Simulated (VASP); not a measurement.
Here is a VASP 6.6.1 calculation.

INCAR

```
  ALGO = Normal
  EDIFF = 1E-6
  ENCUT = 500
  GGA = PE
  GGA_COMPAT = F
  ISIF = 2
  ISMEAR = 0
  LASPH = T
  LCHARG = T
  LELF = T
  LREAL = F
  LVHAR = T
  LWAVE = F
  NBANDS = 16
  NELM = 120
  PREC = Accurate
  SIGMA = 0.01
```

Contents of KPOINTS:

```
k-points
0
Gamma
  4 4 4
```

The input POSCAR:

```
GaP
1.0
    0.0000000000      2.7252500000      2.7252500000
    2.7252500000      0.0000000000      2.7252500000
    2.7252500000      2.7252500000      0.0000000000
Ga P
1 1
Direct
   -0.0063604223     -0.0009898666      0.0076668833
    0.2436484642      0.2490117922      0.2576739865
```

Potentials or basis: VASP PAW PBE potentials, release 64 (Ga_d, P).

The run is started by

```bash
$ cat potpaw_PBE.64/Ga_d/POTCAR potpaw_PBE.64/P/POTCAR > POTCAR
$ mpirun -np 1 vasp_std > vasp.out
```

Problem. What does it give for the pressure?

Solution. 2.8 GPa.

Problem. Predict the band gap on the k mesh.

Solution. 1.63 eV (least direct gap 1.82 eV).

Caveat: the k points lie up to 0.50 Å⁻¹ apart. A hybrid or GW would open this gap; PBE tends to underestimate it.

Cost: the PBE single point behind this (2 atoms in its input) took 7.8 s of wall time on one MPI rank of AMD EPYC 7R13 (Zen 3). The host was shared, so the time is rough.
